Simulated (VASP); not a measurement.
Write the native input for VASP 6.6.1 that does the following.

```yaml
Task: single point
Functional: PBEsol
Potentials_or_basis: VASP PAW PBE potentials, release 64 (W_sv)
Cutoff: 500 eV
k_mesh: 16 × 16 × 16
Occupations: gaussian, width 0.05 eV
Spin: no spin polarisation
Dipole_correction: no
Further_INCAR_settings: ALGO = Normal; EDIFF = 1e-06; NBANDS = 13
```

The structure of W lies in POSCAR:

```
W
1.0
   -1.5724984550      1.5724984550      1.5724984550
    1.5724984550     -1.5724984550      1.5724984550
    1.5724984550      1.5724984550     -1.5724984550
W
1
Direct
    0.0000000000      0.0000000000      0.0000000000
```

The input as run:

INCAR

```
PREC     = Accurate       # precision mode
ENCUT    = 500            # plane-wave cutoff, eV
EDIFF    = 1E-6           # SCF threshold, eV
ISMEAR   = 0              # smearing method
SIGMA    = 0.05           # smearing width, eV
LREAL    = False          # projectors in reciprocal space
LASPH    = True           # aspherical terms in the spheres
NELM     = 120            # most SCF steps
ALGO     = Normal         # electronic algorithm
ISIF     = 2              # what is computed and relaxed
LWAVE    = False          # write WAVECAR
LCHARG   = True           # write CHGCAR
GGA      = PS             # functional
LELF     = True           # ELF
LVHAR    = True         
NBANDS   = 13             # bands
GGA_COMPAT= False
```

KPOINTS

```
regular mesh
0
Gamma
  16 16 16
```

Potentials or basis: VASP PAW PBE potentials, release 64 (W_sv).

Launch:

```sh
$ cat potpaw_PBE.64/W_sv/POTCAR > POTCAR
$ mpirun -np 1 vasp_std > vasp.out
```

Results of the run:

```json
{
 "Pressure": "3.2 GPa",
 "Band gap on the k mesh": "zero (bands 7 and 8 overlap by 6.59 eV)"
}
```

Caveat: the cell stands under pressure; the PAW data sets were made with another functional, which shifts forces and pressure a little; spin-orbit coupling is left out, which moves the levels of the heavy elements.

It took 15 s on 1 thread of Intel Xeon 8481C, with other jobs on the host, peak memory 0.15 GiB.
